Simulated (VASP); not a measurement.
# GaMo (P6_3/mmc) in VASP: single point with PBE

Aim: the single point of GaMo with PBE.

Program: VASP 6.6.1. These are calculated values, not measurements. Logs are shortened: lines on timing, memory, paths and dates and some standing lists are left out, and cuts for length are marked.

## Step 1: The cell of the first run

It takes space group P6_3/mmc (No. 194, hexagonal). Conventional cell: a = 3.882 Å, b = 3.882 Å, c = 5.225 Å, α = 90.00°, β = 90.00°, γ = 120.00°. Ga (site symmetry -3m) has 6 Mo at 2.59 Å and 2 Ga at 2.61 Å within 3.4 Å. Within 3.5 Å of Mo (site symmetry -6m2) lie 6 Ga at 2.59 Å and 6 Mo at 3.44 Å.

The cell was generated, and may not be a known phase.

## Step 2: Single point, PBE

The input, INCAR:

```
PREC = Accurate ; ENCUT = 520
EDIFF = 1E-6 ; ISMEAR = 0
SIGMA = 0.2 ; LREAL = False
LASPH = True ; NELM = 60
ALGO = Fast ; ISIF = 2
LWAVE = False ; LCHARG = False
GGA = PE ; NBANDS = 35
```

The input, KPOINTS:

```
Automatic mesh
0
Gamma
  6 6 4
```

The input, POSCAR:

```
GaMo
1.0
    3.8819074874     -0.0000000028      0.0000000000
   -1.9409537413      3.3618305006      0.0000000000
    0.0000000000      0.0000000000      5.2254180677
Ga Mo
2 2
Direct
    0.0000000000      0.0000000000      0.0000000000
    0.0000000000      0.0000000000      0.5000000000
    0.3333333333      0.6666666667      0.2500000000
    0.6666666667      0.3333333333      0.7500000000
```

Potentials or basis: VASP PAW PBE potentials, release 64 (Ga_d, Mo_sv).

Started as:

```sh
> cat potpaw_PBE.64/Ga_d/POTCAR potpaw_PBE.64/Mo_sv/POTCAR > POTCAR
> mpirun -np 1 vasp_std > vasp.out
```

OUTCAR:

```text
PREC = Accurate
   ENCUT = 520
   EDIFF = 1E-6
   ISMEAR = 0
   LREAL = False
   LASPH = True
   NELM = 60
   ISIF = 2
   GGA = PE

 ion  position               nearest neighbor table
   1  0.000  0.000  0.000-   3 2.59   4 2.59   3 2.59   4 2.59   4 2.59   3 2.59   2 2.61   2 2.61

   2  0.000  0.000  0.500-   3 2.59   4 2.59   3 2.59   4 2.59   4 2.59   3 2.59   1 2.61   1 2.61

   3  0.333  0.667  0.250-   1 2.59   2 2.59   1 2.59   2 2.59   1 2.59   2 2.59   4 3.44   4 3.44
                             4 3.44   4 3.44   4 3.44   4 3.44
   4  0.667  0.333  0.750-   1 2.59   2 2.59   1 2.59   2 2.59   1 2.59   2 2.59   3 3.44   3 3.44
                             3 3.44   3 3.44   3 3.44   3 3.44

  LATTYP: Found a hexagonal cell.
 ALAT       =     3.8819074874
 C/A-ratio  =     1.3460954659

  Lattice vectors:

 A1 = (   3.8819074874,  -0.0000000028,   0.0000000000)
 A2 = (  -1.9409537413,   3.3618305006,   0.0000000000)
 A3 = (   0.0000000000,   0.0000000000,   5.2254180677)

Analysis of symmetry for initial positions (statically):
=====================================================================
 Subroutine PRICEL returns:
 Original cell was already a primitive cell.

 Routine SETGRP: Setting up the symmetry group for a
 hexagonal supercell.

 Subroutine GETGRP returns: Found 24 space group operations
 (whereof 12 operations were pure point group operations)
 out of a pool of 24 trial point group operations.

The static configuration has the point symmetry D_3d.
 The point group associated with its full space group is D_6h.

Analysis of symmetry for dynamics (positions and initial velocities):
=====================================================================
 Subroutine PRICEL returns:
 Original cell was already a primitive cell.

 Routine SETGRP: Setting up the symmetry group for a
 hexagonal supercell.

 Subroutine GETGRP returns: Found 24 space group operations
 (whereof 12 operations were pure point group operations)
 out of a pool of 24 trial point group operations.

The dynamic configuration has the point symmetry D_3d.
 The point group associated with its full space group is D_6h.

 Subroutine INISYM returns: Found 24 space group operations
 (whereof 12 operations are pure point group operations),
 and found     1 'primitive' translations

----------------------------------------------------------------------------------------

                                     Primitive cell

  volume of cell :      68.1934

  direct lattice vectors                    reciprocal lattice vectors
     3.881907487 -0.000000003  0.000000000     0.257605315  0.148728498  0.000000000
    -1.940953741  3.361830501  0.000000000     0.000000000  0.297456996  0.000000000
     0.000000000  0.000000000  5.225418068     0.000000000  0.000000000  0.191372248

  length of vectors
     3.881907487  3.881907487  5.225418068     0.297456996  0.297456996  0.191372248

  position of ions in fractional coordinates (direct lattice)
     0.000000000  0.000000000  0.000000000
     0.000000000  0.000000000  0.500000000
     0.333333333  0.666666667  0.250000000
     0.666666667  0.333333333  0.750000000

  ion indices of the primitive-cell ions
   primitive index   ion index
                 1           1
                 2           2
                 3           3
                 4           4

----------------------------------------------------------------------------------------

 KPOINTS: Automatic mesh

Automatic generation of k-mesh.
 Grid dimensions read from file:
 generate k-points for:    6    6    4

 Generating k-lattice:

  Cartesian coordinates                     Fractional coordinates (reciprocal lattice)
     0.042934219  0.024788083  0.000000000     0.166666667  0.000000000  0.000000000
     0.000000000  0.049576166  0.000000000     0.000000000  0.166666667  0.000000000
     0.000000000  0.000000000  0.047843062     0.000000000  0.000000000  0.250000000

  Length of vectors
     0.049576166  0.049576166  0.047843062

  Shift w.r.t. Gamma in fractional coordinates (k-lattice)
     0.000000000  0.000000000  0.000000000

 Subroutine IBZKPT returns following result:
 ===========================================

 Found     21 irreducible k-points:

 Following reciprocal coordinates:
            Coordinates               Weight
  0.000000  0.000000  0.000000      1.000000
  0.166667  0.000000  0.000000      6.000000
  0.333333  0.000000  0.000000      6.000000
  0.500000  0.000000  0.000000      3.000000
  0.166667  0.166667  0.000000      6.000000
  0.333333  0.166667  0.000000     12.000000
[... 13 lines left out ...]
  0.333333  0.166667  0.500000     12.000000
  0.333333  0.333333  0.500000      2.000000
   k-points           NKPTS =     21   k-points in BZ     NKDIM =     21   number of bands    NBANDS=     35
   number of dos      NEDOS =    301   number of ions     NIONS =      4
   total plane-waves  NPLWV =  36000
   dimension x,y,z NGX =    30 NGY =   30 NGZ =   40
   dimension x,y,z NGXF=    60 NGYF=   60 NGZF=   80
   ions per type =               2   2
   NGX,Y,Z   is equivalent  to a cutoff of  12.85, 12.85, 12.73 a.u.
   NGXF,Y,Z  is equivalent  to a cutoff of  25.70, 25.70, 25.45 a.u.
 SYSTEM =  unknown system
   PREC   = accura    normal or accurate (medium, high low for compatibility)
   ISTART =      0    job   : 0-new  1-cont  2-samecut
   ICHARG =      2    charge: 1-file 2-atom 10-const
   ISPIN  =      1    spin polarized calculation?
   LNONCOLLINEAR =      F non collinear calculations
   LSORBIT =      F    spin-orbit coupling
   LASPH  =      T    aspherical Exc in radial PAW
   ENCUT  =  520.0 eV  38.22 Ry    6.18 a.u.   7.22  7.22  9.72*2*pi/ulx,y,z
   NELM   =     60;   NELMIN=  2; NELMDL= -5     # of ELM steps
   EDIFF  = 0.1E-05   stopping-criterion for ELM
   LREAL  =      F    real-space projection
   EDIFFG = 0.1E-04   stopping-criterion for IOM
   NSW    =      0    number of steps for IOM
   IBRION =     -1    ionic relax: 0-MD 1-quasi-New 2-CG
   NFREE  =      0    steps in history (QN), initial steepest desc. (CG)
   ISIF   =      2    stress and relaxation
   ISYM   =      2    0-nonsym 1-usesym 2-fastsym
   POTIM  = 0.5000    time-step for ionic-motion
   TEBEG  =    0.0;   TEEND  =   0.0 temperature during run
   PSTRESS=    0.0 pullay stress
   NELECT =      54.0000    total number of electrons
   NUPDOWN=      -1.0000    fix difference up-down
   EMIN   =  10.00;   EMAX   =-10.00  energy-range for DOS
   EFERMI =   0.00;   METHOD = LEGACY
   ISMEAR =     0;   SIGMA  =   0.20  broadening in eV -4-tet -1-fermi 0-gaus
   EFERMI_NEDOS =   21; number of points for ismear=-14 and -15
   IALGO  =     68    algorithm
   IMIX   =      4    mixing-type and parameters
     AMIX     =   0.40;   BMIX     =  1.00
     AMIX_MAG =   1.60;   BMIX_MAG =  1.00
  volume/ion in A,a.u.               =      17.05       115.05
  Fermi-wavevector in a.u.,A,eV,Ry     =   1.514579  2.862140 31.211099  2.293951
  Thomas-Fermi vector in A             =   2.624218
   LORBIT       =      0    0 simple, 1 ext, 2 COOP (PROOUT), +10 PAW based schemes
   GGA     = PE    functional components
   LHFCALC =     F    Hartree Fock is set to
   AEXX    =    0.0000 exact exchange contribution
   IVDW    =     0    specifies the selected vdW correction
   LEPSILON=     F    determine dielectric tensor
   LRPA    =     F    only Hartree local field effects (RPA)
 non-spin polarized calculation
 RMM-DIIS sequential band-by-band and
 Gauss-broadening in eV      SIGMA  =   0.20
  energy-cutoff  :      520.00
  volume of cell :       68.19
 maximum number of plane-waves:      1852
 NGX is ok and might be reduce to    30

 number of electron      54.0000010 magnetization

 Free energy of the ion-electron system (eV)
  ---------------------------------------------------
  ext. energy  EPLUGINS =         0.00000000
  ---------------------------------------------------
  free energy    TOTEN  =       -25.56930978 eV

  energy without entropy =      -25.46606069  energy(sigma->0) =      -25.51768523

 E-fermi :   8.4645     XC(G=0): -12.1200

 val. band max:        8.4543376182   @ k =   0.3333   0.3333   0.5000
 cond. band min:       8.5213001722   @ k =   0.5000   0.0000   0.2500
 fundamental gap:      0.0669625541
 Fermi energy:         8.4644583257

 k-point     1 :       0.0000    0.0000    0.0000
  band No.  band energies     occupation
      1     -52.6043      2.00000
      2     -52.5858      2.00000
      3     -26.8098      2.00000
      4     -26.6883      2.00000
      5     -26.6883      2.00000
      6     -26.6441      2.00000
[... 27 lines left out ...]
     34      16.0215      0.00000
     35      16.6211      0.00000

 k-point     2 :       0.1667    0.0000    0.0000
  band No.  band energies     occupation
      1     -52.6026      2.00000
      2     -52.5863      2.00000
      3     -26.7980      2.00000
      4     -26.6967      2.00000
      5     -26.6931      2.00000
      6     -26.6575      2.00000
[... 27 lines left out ...]
     34      15.1721      0.00000
     35      15.2442      0.00000

 k-point     3 :       0.3333    0.0000    0.0000
  band No.  band energies     occupation
      1     -52.5986      2.00000
      2     -52.5879      2.00000
      3     -26.7689      2.00000
      4     -26.7178      2.00000
      5     -26.7021      2.00000
      6     -26.6797      2.00000
[... 27 lines left out ...]
     34      13.6332      0.00000
     35      14.7957      0.00000

 k-point     4 :       0.5000    0.0000    0.0000
  band No.  band energies     occupation
      1     -52.5957      2.00000
      2     -52.5896      2.00000
      3     -26.7462      2.00000
      4     -26.7306      2.00000
      5     -26.7065      2.00000
      6     -26.6939      2.00000
[... 27 lines left out ...]
     34      12.8283      0.00000
     35      13.7554      0.00000

 k-point     5 :       0.1667    0.1667    0.0000
  band No.  band energies     occupation
      1     -52.5997      2.00000
      2     -52.5874      2.00000
      3     -26.7774      2.00000
      4     -26.7100      2.00000
      5     -26.7029      2.00000
      6     -26.6712      2.00000
[... 524 lines left out ...]
 k-point    19 :       0.1667    0.1667    0.5000
  band No.  band energies     occupation
      1     -52.5936      2.00000
      2     -52.5936      2.00000
      3     -26.7535      2.00000
      4     -26.7535      2.00000
      5     -26.6776      2.00000
      6     -26.6776      2.00000
[... 27 lines left out ...]
     34      12.9834      0.00000
     35      14.8756      0.00000

 k-point    20 :       0.3333    0.1667    0.5000
  band No.  band energies     occupation
      1     -52.5927      2.00000
      2     -52.5927      2.00000
      3     -26.7657      2.00000
      4     -26.7657      2.00000
      5     -26.6881      2.00000
      6     -26.6881      2.00000
[... 27 lines left out ...]
     34      12.3218      0.00000
     35      15.2886      0.00000

 k-point    21 :       0.3333    0.3333    0.5000
  band No.  band energies     occupation
      1     -52.5924      2.00000
      2     -52.5924      2.00000
      3     -26.7647      2.00000
      4     -26.7647      2.00000
      5     -26.6995      2.00000
      6     -26.6995      2.00000
[... 27 lines left out ...]
     34      11.2014      0.00000
     35      15.9618      0.00000

------------------------ aborting loop because EDIFF is reached ----------------------------------------

  FORCE on cell =-STRESS in cart. coord.  units (eV):
  Direction    XX          YY          ZZ          XY          YZ          ZX
  --------------------------------------------------------------------------------------
  -------------------------------------------------------------------------------------
  Total        0.1251056      0.1251056      0.1741045     -0.0000000      0.0000000      0.0000000
  in kB        2.9393092      2.9393092      4.0905212     -0.0000000      0.0000000      0.0000000
  external PRESSURE =       3.3230465 kB  Pullay stress =       0.0000000 kB

 VOLUME and BASIS-vectors are now :
 -----------------------------------------------------------------------------
  energy-cutoff  :      520.00
  volume of cell :       68.19
      direct lattice vectors                 reciprocal lattice vectors
     3.881907487 -0.000000003  0.000000000     0.257605315  0.148728498  0.000000000
    -1.940953741  3.361830501  0.000000000     0.000000000  0.297456996  0.000000000
     0.000000000  0.000000000  5.225418068     0.000000000  0.000000000  0.191372248

 POSITION                                       TOTAL-FORCE (eV/Angst)
 -----------------------------------------------------------------------------------
      0.00000      0.00000      0.00000         0.000000     -0.000000     -0.000000
      0.00000      0.00000      2.61271         0.000000     -0.000000     -0.000000
      0.00000      2.24122      1.30635        -0.000000      0.000000      0.000000
      1.94095      1.12061      3.91906        -0.000000     -0.000000      0.000000
 -----------------------------------------------------------------------------------
    total drift:                               -0.000000      0.000000     -0.000000

  FREE ENERGIE OF THE ION-ELECTRON SYSTEM (eV)
  ---------------------------------------------------
  free  energy   TOTEN  =       -25.5693097804 eV

  energy  without entropy=      -25.4660606875  energy(sigma->0) =      -25.51768523
```

It took 32 s on 1 thread of Intel Xeon 6975P-C (Granite Rapids), shared host; peak memory 0.2 GiB.

What came out:

```yaml
Free_energy: -25.5693 eV
Pressure: 0.3 GPa
Band_gap_on_the_k_mesh: zero (bands 27 and 28 overlap by 0.88 eV)
```

Stress tensor (GPa, compression positive):
```
0.29 0.00 0.00
0.00 0.29 0.00
0.00 0.00 0.41
```

The gap in the log of VASP goes by the Fermi energy; the results here count the filled bands.